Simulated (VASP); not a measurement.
Here is a VASP 6.6.1 calculation.

The input POSCAR:

```
GaN
1.0
    0.0000000000      2.0874300820      2.0874300820
    2.0874300820      0.0000000000      2.0874300820
    2.0874300820      2.0874300820      0.0000000000
Ga N
1 1
Direct
    0.0000000000      0.0000000000      0.0000000000
    0.5000000000      0.5000000000      0.5000000000
```

Contents of INCAR.step1:

```
SYSTEM = GaN
PREC     = Accurate       ! precision mode
ENCUT    = 1460           ! plane-wave cutoff, eV
ISMEAR   = 0              ! smearing method
SIGMA    = 0.01           ! smearing width, eV
LREAL    = .FALSE.        ! projectors in reciprocal space
LASPH    = .TRUE.         ! aspherical terms in the spheres
NELM     = 120            ! most SCF steps
NBANDS   = 16             ! bands
GGA      = PE             ! functional
ALGO     = Normal         ! electronic algorithm
EDIFF    = 1E-5           ! SCF threshold, eV
LWAVE    = .TRUE.         ! write WAVECAR
LCHARG   = .FALSE.        ! write CHGCAR
GGA_COMPAT= .FALSE.
```

File INCAR.step2:

```
SYSTEM = GaN
PREC     = Accurate       ! precision mode
ENCUT    = 1460           ! plane-wave cutoff, eV
EDIFF    = 1E-6           ! SCF threshold, eV
ISMEAR   = 0              ! smearing method
SIGMA    = 0.01           ! smearing width, eV
LREAL    = .FALSE.        ! projectors in reciprocal space
LASPH    = .TRUE.         ! aspherical terms in the spheres
NELM     = 120            ! most SCF steps
ALGO     = Normal         ! electronic algorithm
ISIF     = 2              ! what is computed and relaxed
LWAVE    = .FALSE.        ! write WAVECAR
LCHARG   = .FALSE.        ! write CHGCAR
METAGGA  = R2SCAN         ! meta-GGA
LMIXTAU  = .TRUE.       
NBANDS   = 16             ! bands
ISTART   = 1            
GGA_COMPAT= .FALSE.
```

Contents of KPOINTS:

```
Automatic mesh
0
G
  10 10 10
  0 0 0
```

Potentials or basis: VASP PAW PBE potentials, release 64 (Ga_d, N_h).

Launch:

```console
$ cat potpaw_PBE.64/Ga_d/POTCAR potpaw_PBE.64/N_h/POTCAR > POTCAR
$ cp INCAR.step1 INCAR
$ mpirun -np 1 vasp_std > vasp.out
$ cp INCAR.step2 INCAR
$ mpirun -np 1 vasp_std > vasp.out
```

(1) Predict the band gap on the k mesh.

(2) Estimate the pressure.

Answers

(1) 1.39 eV (least direct gap 3.81 eV).

(2) 9.1 GPa.

Caveat: the cell differs from its parent crystal (strain -1.0%); the cell stands under pressure; the structure was generated, so it needn't be the stable form of GaN; the PAW data sets were made with another functional, which shifts forces and pressure a little.

Timing: the r2SCAN single point behind this (2 atoms in its input) took 3.6 min of wall time on one MPI rank of Intel Xeon Platinum 8259CL (Skylake/Cascade Lake). The host was shared with other jobs, which can slow a run.
